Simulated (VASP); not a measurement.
Write the native input for VASP 6.6.1 that does the following.

* Task: single point
* Functional: PBEsol
* Dispersion: D3(BJ)
* Potentials or basis: VASP PAW PBE potentials, release 64 (S, W_sv)
* Cutoff: 400 eV
* k mesh: 12 × 12 × 1
* Occupations: gaussian, width 0.04 eV
* Spin: no spin polarisation
* Dipole correction: yes
* Further INCAR settings: ALGO = Normal; EDIFF = 1e-06; NBANDS = 20; NELMDL = -8

The structure of WS2 (v_n3.pb) lies in POSCAR:

```
WS2
1.0
    3.1238469475      0.0000000000      0.0000000000
   -1.5619234738      2.7053308140      0.0000000000
    0.0000000000      0.0000000000     25.0698156263
S W
2 1
Direct
    0.3333333333      0.6666666667      0.5853088341
    0.3333333333      0.6666666667      0.7119405392
    1.0000000000      0.0000000000      0.6494294890
```

One way to write it, as run:

INCAR

```
PREC = Accurate
ENCUT = 400
EDIFF = 1E-6
ISMEAR = 0
SIGMA = 0.04
LREAL = F
LASPH = T
NELM = 120
ALGO = Normal
ISIF = 2
LWAVE = F
LCHARG = T
LDIPOL = T
IDIPOL = 3
DIPOL = 0.5 0.5 0.649
GGA = PS
IVDW = 12
LELF = T
LVHAR = T
LVACPOTAV = T
NBANDS = 20
GGA_COMPAT = F
NELMDL = -8
```

KPOINTS

```
regular mesh
0
Gamma
  12 12 1
```

Potentials or basis: VASP PAW PBE potentials, release 64 (S, W_sv).

The run is started by

```sh
$ cat potpaw_PBE.64/S/POTCAR potpaw_PBE.64/W_sv/POTCAR > POTCAR
$ mpirun -np 1 vasp_std > vasp.out
```

Results of the run:

```json
{
 "Largest force": "0.668 eV/Å",
 "Band gap on the k mesh": "1.93 eV, indirect (least direct gap 2.08 eV)",
 "Dispersion energy per atom": "-0.252 eV"
}
```

Caveat: the PAW data sets were made with another functional, which shifts forces and pressure a little; spin-orbit coupling is left out, which moves the levels of the heavy elements.

It took 80 s on 1 thread of Intel Xeon 6975P-C (shared host), peak memory 0.26 GiB.
